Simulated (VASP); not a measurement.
Here is a VASP 6.6.1 calculation.

INCAR

```
SYSTEM = RaSi2
PREC = Accurate ; ENCUT = 500
EDIFF = 1E-6 ; ISMEAR = 0
SIGMA = 0.05 ; LREAL = .False.
LASPH = .True. ; NELM = 120
ALGO = Normal ; ISIF = 2
LWAVE = .False. ; LCHARG = .False.
GGA = PS ; NBANDS = 16
GGA_COMPAT = .False.
```

File KPOINTS:

```
regular mesh
0
Gamma
  8 8 8
  0 0 0
```

File POSCAR:

```
RaSi2
1.0
    0.0000000000      3.7003375846      3.7003375846
    3.7003375846      0.0000000000      3.7003375846
    3.7003375846      3.7003375846      0.0000000000
Ra Si
1 2
Direct
    0.0000000000      0.0000000000      0.0000000000
    0.2500000000      0.2500000000      0.2500000000
    0.7500000000      0.7500000000      0.7500000000
```

Potentials or basis: VASP PAW PBE potentials, release 64 (Ra_sv, Si).

Command:

```console
$ cat potpaw_PBE.64/Ra_sv/POTCAR potpaw_PBE.64/Si/POTCAR > POTCAR
$ mpirun -np 1 vasp_std > vasp.out
```

Problem. Estimate the pressure.

Solution. -0.5 GPa.

Problem. What does it give for the band gap on the k mesh?

Solution. Zero (bands 9 and 10 overlap by 0.38 eV).

Caveat: the PAW data sets were made with another functional, which shifts forces and pressure a little; spin-orbit coupling is left out, which moves the levels of the heavy elements.

Cost: the PBEsol single point behind this (3 atoms in its input) needed 86 s of wall time on one MPI rank of Intel Xeon 8259CL. The host was shared, so the time is rough.
